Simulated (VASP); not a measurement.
Ta2Se, 6 atoms in the cell. It takes space group P4/nmm (No. 129, tetragonal). Conventional cell: a = 3.375 Å, b = 3.375 Å, c = 9.832 Å, α = 90.00°, β = 90.00°, γ = 90.00°. Ta (site symmetry 4mm) has 4 Se at 2.67 Å and 9 Ta at 2.90 to 3.38 Å within 3.5 Å. Within 3.7 Å of Ta (site symmetry 4mm) lie 13 Ta at 2.83 to 3.38 Å and 1 Se at 2.84 Å. Se (site symmetry 4mm) has 5 Ta at 2.67 to 2.84 Å and 8 Se at 3.38 to 3.55 Å within 3.6 Å. 

```yaml
Program: VASP 6.6.1
Task: relaxation of cell and atoms
Functional: PBEsol
Potentials_or_basis: VASP PAW PBE potentials, release 64 (Ta_pv, Se)
Cutoff: 500 eV
k_mesh: 10 × 10 × 4
Occupations: gaussian, width 0.1 eV
Spin: no spin polarisation
Dipole_correction: no
Further_INCAR_settings: ALGO = Normal; EDIFF = 1e-07; IBRION = 2; EDIFFG = -0.002; NSW = 100; ISIF = 3
```

Potentials or basis: VASP PAW PBE potentials, release 64 (Ta_pv, Se).

Run with:

```console
$ cat potpaw_PBE.64/Ta_pv/POTCAR potpaw_PBE.64/Se/POTCAR > POTCAR
$ mpirun -np 1 vasp_std > vasp.out
```

Hardware: 1 thread of AMD EPYC 9755 128-Core Processor, with other jobs on the host.

Q: How long does it take, and how much memory?

A: Wall time 33 min on 1 thread of AMD EPYC 9755 128-Core Processor, on a shared host, peak memory 0.32 GiB. Counts: scf iterations 161, k points 63, ion steps 21.
